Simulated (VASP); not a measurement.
Write the native input for VASP 6.6.1 that does the following.

```yaml
Task: single point
Functional: PBE
Potentials_or_basis: VASP PAW PBE potentials, release 64 (In_d, Ga_d, Te)
Cutoff: 520 eV
k_mesh: 12 × 12 × 4
Occupations: gaussian, width 0.1 eV
Spin: no spin polarisation
Dipole_correction: no
Further_INCAR_settings: ALGO = Normal; EDIFF = 1e-06; NBANDS = 30
```

The structure of InGaTe3 lies in POSCAR:

```
InGaTe3
1.0
    5.3743141720      0.0000000000      0.0000000000
   -2.6871570860      4.6542926008      0.0000000000
    0.0000000000      0.0000000000      8.8693349146
In Ga Te
1 1 3
Direct
    0.0000000000      0.0000000000      0.4629999760
    0.0000000000      0.0000000000      0.1579245318
    0.3333333333      0.6666666667      0.5730861856
    0.6666666667      0.3333333333      0.5730861856
    0.0000000000      0.0000000000      0.8877503509
```

The cell was generated, and may not be a known phase.

One way to write it, as run:

INCAR

```
SYSTEM = InGaTe3
PREC = Accurate
ENCUT = 520
EDIFF = 1E-6
ISMEAR = 0
SIGMA = 0.1
LREAL = .FALSE.
LASPH = .TRUE.
NELM = 80
ALGO = Normal
ISIF = 2
LWAVE = .FALSE.
LCHARG = .FALSE.
GGA = PE
NBANDS = 30
```

KPOINTS

```
regular mesh
0
G
  12 12 4
  0 0 0
```

Potentials or basis: VASP PAW PBE potentials, release 64 (In_d, Ga_d, Te).

The run is started by

```sh
$ cat potpaw_PBE.64/In_d/POTCAR potpaw_PBE.64/Ga_d/POTCAR potpaw_PBE.64/Te/POTCAR > POTCAR
$ mpirun -np 1 vasp_std > vasp.out
```

It gave:

- Pressure: 0.0 GPa
- Largest force: 0.014 eV/Å
- Band gap on the k mesh: zero (bands 22 and 23 overlap by 0.73 eV)

Caveat: spin-orbit coupling is left out, which moves the levels of the heavy elements.

Wall time 4.9 min on 1 thread of Intel(R) Xeon(R) Platinum 8259CL CPU @ 2.50GHz (Skylake/Cascade Lake), on a shared host, peak memory 0.58 GiB.
